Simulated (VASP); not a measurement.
# Te (R-3m) in VASP: single point with PBEsol

Aim: the single point of Te with PBEsol.

All numbers are computed with VASP 6.6.1; they aren't measurements. Logs are shortened: lines on timing, memory, paths and dates and some standing lists are left out, and cuts for length are marked.

### 1 The cell of the first run

The structure is trigonal, space group R-3m (No. 166). The conventional cell has a = 4.590 Å, b = 4.590 Å, c = 5.234 Å, α = 90.00°, β = 90.00°, γ = 120.00°. Within 4.2 Å of Te (site symmetry -3m) lie 6 Te at 3.17 Å.

### 2 Single point, PBEsol

Input file INCAR:

```
ALGO = Normal ; EDIFF = 1E-6
ENCUT = 500 ; GGA = PS
GGA_COMPAT = F ; ISIF = 2
ISMEAR = 0 ; LASPH = T
LCHARG = F ; LREAL = F
LWAVE = F ; NBANDS = 9
NELM = 120 ; PREC = Accurate
SIGMA = 0.15
```

Input file KPOINTS:

```
k-points
0
Gamma
  15 15 15
```

Input file POSCAR:

```
Te
1.0
    2.2949763430      1.3250052094      1.7447940143
   -2.2949763430      1.3250052094      1.7447940143
    0.0000000000     -2.6500104188      1.7447940144
Te
1
Direct
    0.5000000000      0.5000000000      0.5000000000
```

Potentials or basis: VASP PAW PBE potentials, release 64 (Te).

Launch:

```console
cat potpaw_PBE.64/Te/POTCAR > POTCAR
mpirun -np 1 vasp_std > vasp.out
```

OUTCAR:

```text
EDIFF = 1E-6
   ENCUT = 500
   GGA = PS
   ISIF = 2
   ISMEAR = 0
   LASPH = T
   LREAL = F
   NELM = 120
   PREC = Accurate

 ion  position               nearest neighbor table
   1  0.500  0.500  0.500-

  LATTYP: Found a trigonal (rhomboedric) cell.
 ALAT       =     3.1728317592
 COS(alpha) =    -0.0463869959

  Lattice vectors:

 A1 = (   2.2949763430,   1.3250052094,   1.7447940143)
 A2 = (  -2.2949763430,   1.3250052094,   1.7447940143)
 A3 = (   0.0000000000,  -2.6500104188,   1.7447940144)

Analysis of symmetry for initial positions (statically):
=====================================================================
 Subroutine PRICEL returns:
 Original cell was already a primitive cell.

 Routine SETGRP: Setting up the symmetry group for a
 trigonal (rhombohedral) supercell.

 Subroutine GETGRP returns: Found 12 space group operations
 (whereof 12 operations were pure point group operations)
 out of a pool of 12 trial point group operations.

The static configuration has the point symmetry D_3d.

Analysis of symmetry for dynamics (positions and initial velocities):
=====================================================================
 Subroutine PRICEL returns:
 Original cell was already a primitive cell.

 Routine SETGRP: Setting up the symmetry group for a
 trigonal (rhombohedral) supercell.

 Subroutine GETGRP returns: Found 12 space group operations
 (whereof 12 operations were pure point group operations)
 out of a pool of 12 trial point group operations.

The dynamic configuration has the point symmetry D_3d.

 Subroutine INISYM returns: Found 12 space group operations
 (whereof 12 operations are pure point group operations),
 and found     1 'primitive' translations

----------------------------------------------------------------------------------------

                                     Primitive cell

  volume of cell :      31.8340

  direct lattice vectors                    reciprocal lattice vectors
     2.294976343  1.325005209  1.744794014     0.217867170  0.125785669  0.191044519
    -2.294976343  1.325005209  1.744794014    -0.217867170  0.125785669  0.191044519
     0.000000000 -2.650010419  1.744794014     0.000000000 -0.251571338  0.191044519

  length of vectors
     3.172831759  3.172831759  3.172831759     0.315889453  0.315889453  0.315889453

  position of ions in fractional coordinates (direct lattice)
     0.500000000  0.500000000  0.500000000

  ion indices of the primitive-cell ions
   primitive index   ion index
                 1           1

----------------------------------------------------------------------------------------

 KPOINTS: k-points

Automatic generation of k-mesh.
 Grid dimensions read from file:
 generate k-points for:   15   15   15

 Generating k-lattice:

  Cartesian coordinates                     Fractional coordinates (reciprocal lattice)
     0.014524478  0.008385711  0.012736301     0.066666667  0.000000000  0.000000000
    -0.014524478  0.008385711  0.012736301     0.000000000  0.066666667  0.000000000
     0.000000000 -0.016771423  0.012736301     0.000000000  0.000000000  0.066666667

  Length of vectors
     0.021059297  0.021059297  0.021059297

  Shift w.r.t. Gamma in fractional coordinates (k-lattice)
     0.000000000  0.000000000  0.000000000

 Subroutine IBZKPT returns following result:
 ===========================================

 Found    344 irreducible k-points:

 Following reciprocal coordinates:
            Coordinates               Weight
  0.000000  0.000000  0.000000      1.000000
  0.066667 -0.000000  0.000000      6.000000
  0.133333  0.000000  0.000000      6.000000
  0.200000 -0.000000  0.000000      6.000000
  0.266667  0.000000  0.000000      6.000000
  0.333333 -0.000000  0.000000      6.000000
[... 16 lines left out ...]
  0.133333  0.133333  0.000000      6.000000
  0.200000  0.133333  0.000000     12.000000
 [... further k-points ...]
   k-points           NKPTS =    344   k-points in BZ     NKDIM =    344   number of bands    NBANDS=      9
   number of dos      NEDOS =    301   number of ions     NIONS =      1
   total plane-waves  NPLWV =  13824
   dimension x,y,z NGX =    24 NGY =   24 NGZ =   24
   dimension x,y,z NGXF=    48 NGYF=   48 NGZF=   48
   ions per type =               1
   NGX,Y,Z   is equivalent  to a cutoff of  12.58, 12.58, 12.58 a.u.
   NGXF,Y,Z  is equivalent  to a cutoff of  25.15, 25.15, 25.15 a.u.
 SYSTEM =  unknown system
   PREC   = accura    normal or accurate (medium, high low for compatibility)
   ISTART =      0    job   : 0-new  1-cont  2-samecut
   ICHARG =      2    charge: 1-file 2-atom 10-const
   ISPIN  =      1    spin polarized calculation?
   LNONCOLLINEAR =      F non collinear calculations
   LSORBIT =      F    spin-orbit coupling
   LASPH  =      T    aspherical Exc in radial PAW
   ENCUT  =  500.0 eV  36.75 Ry    6.06 a.u.   5.78  5.78  5.78*2*pi/ulx,y,z
   NELM   =    120;   NELMIN=  2; NELMDL= -5     # of ELM steps
   EDIFF  = 0.1E-05   stopping-criterion for ELM
   LREAL  =      F    real-space projection
   EDIFFG = 0.1E-04   stopping-criterion for IOM
   NSW    =      0    number of steps for IOM
   IBRION =     -1    ionic relax: 0-MD 1-quasi-New 2-CG
   NFREE  =      0    steps in history (QN), initial steepest desc. (CG)
   ISIF   =      2    stress and relaxation
   ISYM   =      2    0-nonsym 1-usesym 2-fastsym
   POTIM  = 0.5000    time-step for ionic-motion
   TEBEG  =    0.0;   TEEND  =   0.0 temperature during run
   PSTRESS=    0.0 pullay stress
   NELECT =       6.0000    total number of electrons
   NUPDOWN=      -1.0000    fix difference up-down
   EMIN   =  10.00;   EMAX   =-10.00  energy-range for DOS
   EFERMI =   0.00;   METHOD = LEGACY
   ISMEAR =     0;   SIGMA  =   0.15  broadening in eV -4-tet -1-fermi 0-gaus
   EFERMI_NEDOS =   21; number of points for ismear=-14 and -15
   IALGO  =     38    algorithm
   IMIX   =      4    mixing-type and parameters
     AMIX     =   0.40;   BMIX     =  1.00
     AMIX_MAG =   1.60;   BMIX_MAG =  1.00
  volume/ion in A,a.u.               =      31.83       214.83
  Fermi-wavevector in a.u.,A,eV,Ry     =   0.938631  1.773755 11.987113  0.881028
  Thomas-Fermi vector in A             =   2.065862
   LORBIT       =      0    0 simple, 1 ext, 2 COOP (PROOUT), +10 PAW based schemes
   GGA     = PS    functional components
   LHFCALC =     F    Hartree Fock is set to
   AEXX    =    0.0000 exact exchange contribution
   IVDW    =     0    specifies the selected vdW correction
   LEPSILON=     F    determine dielectric tensor
   LRPA    =     F    only Hartree local field effects (RPA)
 non-spin polarized calculation
 Gauss-broadening in eV      SIGMA  =   0.15
  energy-cutoff  :      500.00
  volume of cell :       31.83
 maximum number of plane-waves:       828
   NGX = 11   NGY = 11   NGZ = 11

 number of electron       6.0000000 magnetization

 Free energy of the ion-electron system (eV)
  ---------------------------------------------------
  ext. energy  EPLUGINS =         0.00000000
  ---------------------------------------------------
  free energy    TOTEN  =        -3.51032384 eV

  energy without entropy =       -3.50507770  energy(sigma->0) =       -3.50770077

 E-fermi :   6.6157     XC(G=0):  -9.5502

 val. band max:        6.6129067902   @ k =   0.4667   0.2667   0.2000
 cond. band min:       6.6720143474   @ k =  -0.2000   0.4000   0.2000
 fundamental gap:      0.0591075572
 Fermi energy:         6.6157031981

 k-point     1 :       0.0000    0.0000    0.0000
  band No.  band energies     occupation
      1      -7.1705      2.00000
      2       7.6772      0.00000
      3       7.9874      0.00000
      4       7.9874      0.00000
      5      12.6958      0.00000
      6      12.6958      0.00000
      7      13.0911      0.00000
      8      23.9416      0.00000
      9      23.9910      0.00000

 k-point     2 :       0.0667   -0.0000    0.0000
  band No.  band energies     occupation
      1      -7.1163      2.00000
      2       7.2056      0.00000
      3       7.8574      0.00000
      4       8.0348      0.00000
      5      12.7466      0.00000
      6      12.9673      0.00000
      7      13.6325      0.00000
      8      22.6009      0.00000
      9      22.6811      0.00000

 k-point     3 :       0.1333    0.0000    0.0000
  band No.  band energies     occupation
      1      -6.9560      2.00000
      2       5.8964      2.00000
      3       7.9721      0.00000
      4       8.1731      0.00000
      5      12.8972      0.00000
      6      13.1815      0.00000
      7      15.2316      0.00000
      8      21.2556      0.00000
      9      21.3419      0.00000

 k-point     4 :       0.2000   -0.0000    0.0000
  band No.  band energies     occupation
      1      -6.6983      2.00000
      2       4.4581      2.00000
      3       8.1834      0.00000
      4       8.3894      0.00000
      5      13.1412      0.00000
      6      13.4819      0.00000
      7      17.1016      0.00000
      8      20.0601      0.00000
      9      20.1177      0.00000
[... 205 lines left out ...]
 k-point    22 :      -0.0667    0.0667    0.0000
  band No.  band energies     occupation
      1      -7.0659      2.00000
      2       7.1998      0.00000
      3       7.4326      0.00000
      4       8.0009      0.00000
      5      12.8904      0.00000
      6      13.4531      0.00000
      7      13.7361      0.00000
      8      21.2439      0.00000
      9      22.5838      0.00000

 k-point    23 :       0.1333    0.1333    0.0000
  band No.  band energies     occupation
      1      -6.7265      2.00000
      2       5.9615      2.00000
      3       6.0315      2.00000
      4       8.2640      0.00000
      5      13.2765      0.00000
      6      15.4882      0.00000
      7      15.5905      0.00000
      8      20.2428      0.00000
      9      21.4753      0.00000

 k-point    24 :       0.2000    0.1333    0.0000
  band No.  band energies     occupation
      1      -6.4625      2.00000
      2       4.5623      2.00000
      3       6.1909      1.99994
      4       8.4791      0.00000
      5      13.5542      0.00000
      6      15.7444      0.00000
      7      17.2485      0.00000
      8      19.1333      0.00000
      9      20.3153      0.00000

 [... further k-points ...]
[... 5 lines left out ...]
  --------------------------------------------------------------------------------------
  -------------------------------------------------------------------------------------
  Total       -0.2739207     -0.2739207     -0.2097342      0.0000000      0.0000000      0.0000000
  in kB      -13.7861864    -13.7861864    -10.5557410      0.0000000      0.0000000      0.0000000
  external PRESSURE =     -12.7093713 kB  Pullay stress =       0.0000000 kB

 VOLUME and BASIS-vectors are now :
 -----------------------------------------------------------------------------
  energy-cutoff  :      500.00
  volume of cell :       31.83
      direct lattice vectors                 reciprocal lattice vectors
     2.294976343  1.325005209  1.744794014     0.217867170  0.125785669  0.191044519
    -2.294976343  1.325005209  1.744794014    -0.217867170  0.125785669  0.191044519
     0.000000000 -2.650010419  1.744794014     0.000000000 -0.251571338  0.191044519

 POSITION                                       TOTAL-FORCE (eV/Angst)
 -----------------------------------------------------------------------------------
      0.00000      0.00000      2.61719         0.000000     -0.000000      0.000000
 -----------------------------------------------------------------------------------
    total drift:                                0.000000      0.000000     -0.000000

  FREE ENERGIE OF THE ION-ELECTRON SYSTEM (eV)
  ---------------------------------------------------
  free  energy   TOTEN  =        -3.5103238419 eV

  energy  without entropy=       -3.5050777032  energy(sigma->0) =       -3.50770077
```

It took 27 s on 1 thread of Intel Xeon 8259CL, shared host; peak memory 0.21 GiB.

Results:

* Free energy: -3.5103 eV
* Pressure: -1.3 GPa
* Band gap on the k mesh: zero (bands 3 and 4 overlap by 5.09 eV)

Stress tensor (GPa, compression positive):
```
-1.38  0.00  0.00
 0.00 -1.38  0.00
 0.00  0.00 -1.06
```

Caveat: the PAW data sets were made with another functional, which shifts forces and pressure a little; spin-orbit coupling is left out, which moves the levels of the heavy elements.

The gap in the log of VASP goes by the Fermi energy; the results here count the filled bands.